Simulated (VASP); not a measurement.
# InBiSe4 (P-6m2) in VASP: relaxation of cell and atoms with PBE

Aim: the relaxation of cell and atoms of InBiSe4 with PBE.

Everything below comes from runs of VASP 6.6.1. Logs are shortened: lines on timing, memory, paths and dates and some standing lists are left out, and cuts for length are marked.

**1. The cell of the first run**

It takes space group P-6m2 (No. 187, hexagonal). The conventional cell has a = 6.336 Å, b = 6.336 Å, c = 4.934 Å, α = 90.00°, β = 90.00°, γ = 120.00°. Within 5.0 Å of In (site symmetry -6m2) lie 15 Se at 3.66 to 4.02 Å and 3 Bi at 3.66 Å and 2 In at 4.93 Å. Within 4.0 Å of Bi (site symmetry -6m2) lie 9 Se at 3.08 to 3.66 Å and 3 In at 3.66 Å. Se (site symmetry -6m2) has 6 Se at 3.07 Å and 3 In at 3.66 Å and 3 Bi at 3.66 Å within 4.0 Å. Se (site symmetry mm2) has 6 Se at 3.07 to 3.18 Å and 2 Bi at 3.08 Å and 4 In at 4.02 Å within 4.1 Å.

The cell was generated, and may not be a known phase.

**2. Relaxation of cell and atoms, PBE**

Contents of INCAR:

```
SYSTEM = InBiSe4
PREC = Accurate
ENCUT = 500
EDIFF = 1E-7
ISMEAR = 0
SIGMA = 0.15
LREAL = .False.
LASPH = .True.
NELM = 120
ALGO = Normal
ISIF = 3
LWAVE = .False.
LCHARG = .False.
GGA = PE
IBRION = 2
NSW = 36
EDIFFG = -0.08
GGA_COMPAT = .False.
NELMIN = 4
```

Contents of KPOINTS:

```
Automatic mesh
0
Gamma
  2 2 3
  0 0 0
```

Contents of POSCAR:

```
InBiSe4
1.0
    6.3360718100      0.0000000000      0.0000000000
   -3.1680359100      5.4871991500      0.0000000000
    0.0000000000      0.0000000000      4.9342258700
In Bi Se
1 1 4
Direct
    0.6666666700      0.3333333300      0.0000000000
    0.0000000000      0.0000000000      0.0000000000
    0.3333333300      0.6666666700      0.0000000000
    0.6653136400      0.8326568200      0.5000000000
    0.1673431800      0.8326568200      0.5000000000
    0.1673431800      0.3346863600      0.5000000000
```

Potentials or basis: VASP PAW PBE potentials, release 64 (In_d, Bi_d, Se).

On the command line:

```bash
cat potpaw_PBE.64/In_d/POTCAR potpaw_PBE.64/Bi_d/POTCAR potpaw_PBE.64/Se/POTCAR > POTCAR
mpirun -np 1 vasp_std > vasp.out
```

OUTCAR:

```text
SYSTEM = InBiSe4
   PREC = Accurate
   ENCUT = 500
   EDIFF = 1E-7
   ISMEAR = 0
   LREAL = .False.
   LASPH = .True.
   NELM = 120
   ISIF = 3
   GGA = PE
   IBRION = 2
   NSW = 36
   EDIFFG = -0.08
   NELMIN = 4

 ion  position               nearest neighbor table
   1  0.667  0.333  0.000-   2 3.66   2 3.66   2 3.66
   2  0.000  0.000  0.000-   4 3.08   4 3.08   6 3.08   6 3.08   5 3.08   5 3.08   1 3.66   1 3.66
                             1 3.66
   3  0.333  0.667  0.000-
   4  0.665  0.833  0.500-   2 3.08   2 3.08
   5  0.167  0.833  0.500-   2 3.08   2 3.08
   6  0.167  0.335  0.500-   2 3.08   2 3.08

  LATTYP: Found a hexagonal cell.
 ALAT       =     6.3360718100
 C/A-ratio  =     0.7787515701

  Lattice vectors:

 A1 = (   6.3360718100,   0.0000000000,   0.0000000000)
 A2 = (  -3.1680359100,   5.4871991500,   0.0000000000)
 A3 = (   0.0000000000,   0.0000000000,   4.9342258700)

Analysis of symmetry for initial positions (statically):
=====================================================================
 Subroutine PRICEL returns:
 Original cell was already a primitive cell.

 Routine SETGRP: Setting up the symmetry group for a
 hexagonal supercell.

 Subroutine GETGRP returns: Found 12 space group operations
 (whereof 12 operations were pure point group operations)
 out of a pool of 24 trial point group operations.

The static configuration has the point symmetry D_3h.

Analysis of symmetry for dynamics (positions and initial velocities):
=====================================================================
 Subroutine PRICEL returns:
 Original cell was already a primitive cell.

 Routine SETGRP: Setting up the symmetry group for a
 hexagonal supercell.

 Subroutine GETGRP returns: Found 12 space group operations
 (whereof 12 operations were pure point group operations)
 out of a pool of 24 trial point group operations.

The dynamic configuration has the point symmetry D_3h.

 Subroutine INISYM returns: Found 12 space group operations
 (whereof 12 operations are pure point group operations),
 and found     1 'primitive' translations

----------------------------------------------------------------------------------------

                                     Primitive cell

  volume of cell :     171.5497

  direct lattice vectors                    reciprocal lattice vectors
     6.336071810  0.000000000  0.000000000     0.157826494  0.091121169  0.000000000
    -3.168035910  5.487199150  0.000000000     0.000000000  0.182242338  0.000000000
     0.000000000  0.000000000  4.934225870     0.000000000  0.000000000  0.202666036

  length of vectors
     6.336071810  6.336071815  4.934225870     0.182242338  0.182242338  0.202666036

  position of ions in fractional coordinates (direct lattice)
     0.666666670  0.333333330  0.000000000
     0.000000000  0.000000000  0.000000000
     0.333333330  0.666666670  0.000000000
     0.665313640  0.832656820  0.500000000
     0.167343180  0.832656820  0.500000000
     0.167343180  0.334686360  0.500000000

  ion indices of the primitive-cell ions
   primitive index   ion index
                 1           1
                 2           2
                 3           3
                 4           4
                 5           5
                 6           6

----------------------------------------------------------------------------------------

 KPOINTS: Automatic mesh

Automatic generation of k-mesh.
 Grid dimensions read from file:
 generate k-points for:    2    2    3

 Generating k-lattice:

  Cartesian coordinates                     Fractional coordinates (reciprocal lattice)
     0.078913247  0.045560584  0.000000000     0.500000000  0.000000000  0.000000000
     0.000000000  0.091121169  0.000000000     0.000000000  0.500000000  0.000000000
     0.000000000  0.000000000  0.067555345     0.000000000  0.000000000  0.333333333

  Length of vectors
     0.091121169  0.091121169  0.067555345

  Shift w.r.t. Gamma in fractional coordinates (k-lattice)
     0.000000000  0.000000000  0.000000000

 Subroutine IBZKPT returns following result:
 ===========================================

 Found      4 irreducible k-points:

 Following reciprocal coordinates:
            Coordinates               Weight
  0.000000  0.000000  0.000000      1.000000
  0.500000  0.000000  0.000000      3.000000
  0.000000  0.000000  0.333333      2.000000
  0.500000  0.000000  0.333333      6.000000
   k-points           NKPTS =      4   k-points in BZ     NKDIM =      4   number of bands    NBANDS=     31
   number of dos      NEDOS =    301   number of ions     NIONS =      6
   total plane-waves  NPLWV =  82944
   dimension x,y,z NGX =    48 NGY =   48 NGZ =   36
   dimension x,y,z NGXF=    96 NGYF=   96 NGZF=   72
   ions per type =               1   1   4
   NGX,Y,Z   is equivalent  to a cutoff of  12.59, 12.59, 12.13 a.u.
   NGXF,Y,Z  is equivalent  to a cutoff of  25.19, 25.19, 24.26 a.u.
 SYSTEM =  InBiSe4
   PREC   = accura    normal or accurate (medium, high low for compatibility)
   ISTART =      0    job   : 0-new  1-cont  2-samecut
   ICHARG =      2    charge: 1-file 2-atom 10-const
   ISPIN  =      1    spin polarized calculation?
   LNONCOLLINEAR =      F non collinear calculations
   LSORBIT =      F    spin-orbit coupling
   LASPH  =      T    aspherical Exc in radial PAW
   ENCUT  =  500.0 eV  36.75 Ry    6.06 a.u.  11.55 11.55  9.00*2*pi/ulx,y,z
   NELM   =    120;   NELMIN=  4; NELMDL= -5     # of ELM steps
   EDIFF  = 0.1E-06   stopping-criterion for ELM
   LREAL  =      F    real-space projection
   EDIFFG = -.8E-01   stopping-criterion for IOM
   NSW    =     36    number of steps for IOM
   IBRION =      2    ionic relax: 0-MD 1-quasi-New 2-CG
   NFREE  =      1    steps in history (QN), initial steepest desc. (CG)
   ISIF   =      3    stress and relaxation
   ISYM   =      2    0-nonsym 1-usesym 2-fastsym
   POTIM  = 0.5000    time-step for ionic-motion
   TEBEG  =    0.0;   TEEND  =   0.0 temperature during run
   PSTRESS=    0.0 pullay stress
   NELECT =      52.0000    total number of electrons
   NUPDOWN=      -1.0000    fix difference up-down
   EMIN   =  10.00;   EMAX   =-10.00  energy-range for DOS
   EFERMI =   0.00;   METHOD = LEGACY
   ISMEAR =     0;   SIGMA  =   0.15  broadening in eV -4-tet -1-fermi 0-gaus
   EFERMI_NEDOS =   21; number of points for ismear=-14 and -15
   IALGO  =     38    algorithm
   IMIX   =      4    mixing-type and parameters
     AMIX     =   0.40;   BMIX     =  1.00
     AMIX_MAG =   1.60;   BMIX_MAG =  1.00
  volume/ion in A,a.u.               =      28.59       192.95
  Fermi-wavevector in a.u.,A,eV,Ry     =   1.099713  2.078156 16.454458  1.209369
  Thomas-Fermi vector in A             =   2.236112
   LORBIT       =      0    0 simple, 1 ext, 2 COOP (PROOUT), +10 PAW based schemes
   GGA     = PE    functional components
   LHFCALC =     F    Hartree Fock is set to
   AEXX    =    0.0000 exact exchange contribution
   IVDW    =     0    specifies the selected vdW correction
   LEPSILON=     F    determine dielectric tensor
   LRPA    =     F    only Hartree local field effects (RPA)
 conjugate gradient relaxation of ions
 non-spin polarized calculation
 Gauss-broadening in eV      SIGMA  =   0.15
  energy-cutoff  :      500.00
  volume of cell :      171.55
 maximum number of plane-waves:      4386
 NGX is ok and might be reduce to    48

--------------------------------------- Ionic step        1  -------------------------------------------

 number of electron      51.9999988 magnetization

 Free energy of the ion-electron system (eV)
  ---------------------------------------------------
  ext. energy  EPLUGINS =         0.00000000
  ---------------------------------------------------
  free energy    TOTEN  =       -19.07846561 eV

  energy without entropy =      -19.01923292  energy(sigma->0) =      -19.04884927

------------------------ aborting loop because EDIFF is reached ----------------------------------------

  FORCE on cell =-STRESS in cart. coord.  units (eV):
  Direction    XX          YY          ZZ          XY          YZ          ZX
  --------------------------------------------------------------------------------------
  -------------------------------------------------------------------------------------
  Total       -5.6138440     -5.6138441      2.3689429      0.0000000      0.0000000      0.0000000
  in kB      -52.4301484    -52.4301485     22.1245952      0.0000000      0.0000000      0.0000000
  external PRESSURE =     -27.5785672 kB  Pullay stress =       0.0000000 kB
[... 25 lines left out ...]
  energy  without entropy=      -19.0192329236  energy(sigma->0) =      -19.04884927

--------------------------------------- Ionic step        2  -------------------------------------------

 number of electron      51.9999998 magnetization

 E-fermi :   5.0371     XC(G=0):  -9.6510

 val. band max:        5.0231645335   @ k =   0.0000   0.0000   0.0000
 cond. band min:       5.4157947020   @ k =   0.0000   0.0000   0.3333
 fundamental gap:      0.3926301685
 Fermi energy:         5.0370880302

 k-point     1 :       0.0000    0.0000    0.0000
  band No.  band energies     occupation
      1     -18.2050      2.00000
      2     -18.2050      2.00000
      3     -18.2013      2.00000
      4     -18.1923      2.00000
      5     -18.1923      2.00000
      6     -10.0354      2.00000
[... 322 lines left out ...]
  energy  without entropy=      -19.7129473553  energy(sigma->0) =      -19.74418394

--------------------------------------- Ionic step        7  -------------------------------------------

 number of electron      51.9999997 magnetization

 Free energy of the ion-electron system (eV)
  ---------------------------------------------------
  ext. energy  EPLUGINS =         0.00000000
  ---------------------------------------------------
  free energy    TOTEN  =       -19.77893533 eV

  energy without entropy =      -19.71976400  energy(sigma->0) =      -19.74934967

 E-fermi :   5.1207     XC(G=0):  -9.8034

 val. band max:        5.1149587846   @ k =   0.5000   0.0000   0.3333
 cond. band min:       5.2660262837   @ k =   0.0000   0.0000   0.3333
 fundamental gap:      0.1510674991
 Fermi energy:         5.1206561700

 k-point     1 :       0.0000    0.0000    0.0000
  band No.  band energies     occupation
      1     -18.0523      2.00000
      2     -18.0487      2.00000
      3     -18.0487      2.00000
      4     -18.0404      2.00000
      5     -18.0404      2.00000
      6      -9.8653      2.00000
[... 158 lines left out ...]
  FREE ENERGIE OF THE ION-ELECTRON SYSTEM (eV)
  ---------------------------------------------------
  free  energy   TOTEN  =       -19.7789353346 eV

  energy  without entropy=      -19.7197640006  energy(sigma->0) =      -19.74934967

 reached required accuracy - stopping structural energy minimisation
```

Run time: 4 min. Hardware: 1 thread of Intel Xeon 8481C, shared host; peak memory 0.29 GiB.

Results:

```yaml
Free_energy: -19.7789 eV
Relaxed_volume: 25.72 Å³/atom
Relaxed_cell: a = 5.838 Å, b = 5.838 Å, c = 5.228 Å, α = 90.00°, β = 90.00°, γ = 120.00°
Space_group_after_relaxing_to_0.1_Å: P-6m2 (No. 187)
Energy_gained_by_relaxing: 116.7 meV/atom
Ionic_steps: 7
Pressure_after_relaxing: -0.1 GPa
Largest_force_after_relaxing: 0.023 eV/Å
Band_gap_on_the_k_mesh: zero (bands 26 and 27 overlap by 0.96 eV)
```

Forces in eV/Å, atoms in the order of the input:
```
In   0.000  0.000  0.000
Bi   0.000  0.000  0.000
Se   0.000  0.000  0.000
Se   0.020  0.011  0.000
Se  -0.020  0.011  0.000
Se   0.000 -0.023  0.000
```

Step by step:
| step | energy change (eV) | largest force (eV/Å) | pressure (GPa) | volume (Å³) |
| --- | --- | --- | --- | --- |
| 1 | 0.0000 | 0.0711 | -2.76 | 171.55 |
| 2 | -0.5002 | 0.0187 | -1.03 | 159.39 |
| 3 | -0.6548 | 0.0389 | 1.04 | 151.73 |
| 4 | -0.6599 | 0.0573 | 1.80 | 149.54 |
| 5 | -0.6914 | 0.0608 | 0.02 | 153.93 |
| 6 | -0.6970 | 0.0645 | 0.49 | 152.64 |
| 7 | -0.7005 | 0.0228 | -0.08 | 154.29 |

Final structure:
```xyz
6
Lattice="5.8378 0.0000 0.0000 -2.9189 5.0557 0.0000 0.0000 0.0000 5.2277" Properties=species:S:1:pos:R:3 pbc="T T T"
In    2.9189    1.6852    0.0000
Bi   -2.9189    5.0557    0.0000
Se    0.0000    3.3705    0.0000
Se    1.4527    4.2092    2.6139
Se   -1.4527    4.2092    2.6139
Se    0.0000    1.6930    2.6139
```

Caveat: the k points lie up to 0.62 Å⁻¹ apart in the final cell, too coarse for converged energies and pressures of a metal; spin-orbit coupling is left out, which moves the levels of the heavy elements.

The gap in the log of VASP goes by the Fermi energy; the results here count the filled bands.